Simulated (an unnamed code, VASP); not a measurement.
Zr in VASP and in the unnamed code

```
Zr
1.0
     3.14397    0.00000    0.00000
    -1.57198    2.72275    0.00000
     0.00000    0.00000    5.08946
Zr
2
Direct
  0.33333 0.66667 0.25000
  0.66667 0.33333 0.75000
```

Alike in both runs: functional LDA; k mesh 11 × 11 × 6; occupations fermi-dirac, width 0.1 eV; no spin polarisation.

The unnamed code relaxed the structure, and its values are those at the end. VASP's run is a single point on that final structure, the one shown.

|  | VASP | unnamed code |
| --- | --- | --- |
| version | VASP 6.6.1 | unnamed code |
| potentials or method | VASP PAW LDA potentials, release 64 (Zr_sv), cutoff 520 eV | plane waves (420 eV) with PAW, scalar-relativistic |
| valence electrons in the cell | 24 | 24 |

```csv
,VASP,unnamed code,unnamed code less VASP
pressure (GPa),0.1,0.0,-0.10
```

LDA's correlation is that of Perdew and Zunger in VASP and of Perdew and Wang (1992) in the unnamed code.
